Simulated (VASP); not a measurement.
A run of VASP 6.6.1 is set up as follows.

Contents of INCAR:

```
PREC = Accurate
ENCUT = 520
EDIFF = 1E-7
ISMEAR = 0
SIGMA = 0.02
LREAL = False
LASPH = True
NELM = 120
ALGO = Normal
ISIF = 2
LWAVE = False
LCHARG = False
GGA = PS
IBRION = 2
NSW = 60
EDIFFG = -0.002
GGA_COMPAT = False
NELMIN = 4
```

KPOINTS

```
regular mesh
0
Gamma
  9 9 9
```

The input POSCAR:

```
BN
1.0
    0.0210562510      1.7965665120      1.7965665120
    1.7965665120      0.0210562510      1.7965665120
    1.7965665120      1.7965665120      0.0210562510
B N
1 1
Direct
    0.0001999443      0.0001999443      0.0001999443
    0.2498000557      0.2498000557      0.2498000557
```

Potentials or basis: VASP PAW PBE potentials, release 64 (B, N).

Command:

```sh
$ cat potpaw_PBE.64/B/POTCAR potpaw_PBE.64/N/POTCAR > POTCAR
$ mpirun -np 1 vasp_std > vasp.out
```

(1) Estimate the band gap on the k mesh.

(2) What does it give for the energy gained by relaxing?

Results:

(1) 4.43 eV (least direct gap 8.51 eV).

(2) 0.0 meV/atom.

Caveat: the cell differs from its parent crystal (strained cell).

Run time: the PBEsol relaxation behind this (2 atoms in its input) took 14 s of wall time on one MPI rank of AMD EPYC 7R43 (Zen 3). The host was shared, so the time is rough.
